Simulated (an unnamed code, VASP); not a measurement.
**One calculation of SrAlO4, two programs**

```
Sr Al O
1.0
     4.89867    0.00000    0.00000
    -2.44934    4.24237    0.00000
     0.00000    0.00000    3.94605
Sr Al O
1 1 4
Direct
  0.00000 0.00000 0.00000
  0.33333 0.66667 0.00000
  0.66667 0.33333 0.00000
  0.00777 0.50388 0.50000
  0.49612 0.99223 0.50000
  0.49612 0.50388 0.50000
```

Change from the starting cell: species swapped into the CeZn4Ni type (P-6m2, No. 187).

Alike in both runs: task relaxation of cell and atoms; functional PBE; k mesh 4 × 4 × 4; occupations gaussian, width 0.2 eV; no spin polarisation.

|  | VASP | unnamed code |
| --- | --- | --- |
| version | VASP 6.6.1 | unnamed code |
| potentials or method | VASP PAW PBE potentials, release 64 (Sr_sv, Al, O) | scalar-relativistic, plane waves, PAW |
| plane-wave cutoff (eV) | 600 | 420 |
| valence electrons in the cell | 37 | 37 |

|  | VASP | unnamed code | unnamed code less VASP |
| --- | --- | --- | --- |
| gap on the k mesh at the Fermi level, each at its own relaxed structure (eV) | none | none | - |
| relaxed volume (Å³/atom) | 11.71 | 11.69 | -0.020 |
| relaxed length of the cell vector where the two differ most in proportion (Å) | 2.882 | 2.871 | -0.0105 |

A gap of «none» marks a metal or a gap that the smearing closes.

The k mesh is coarse, so the values compare programs but aren't converged.

How long it took:

|  | VASP | unnamed code |
| --- | --- | --- |
| wall time | not given | 41 s |
| run on | 1 core | 1 thread |
| processor | Intel Xeon 8259CL | Intel Xeon Platinum 8259CL (Skylake/Cascade Lake) |
| launch command | `mpirun -np 1 vasp_std > vasp.out` | `dft run input.yaml --threads 1 --pin off --max-ram 2560MiB --backend cpu --events-out ev --progress --plain --runs-dir out` |

Each time is that of a single run on a shared host, so it is rough. The unnamed code's time covers its whole relaxation, of 11 steps. The unnamed code was a development build.
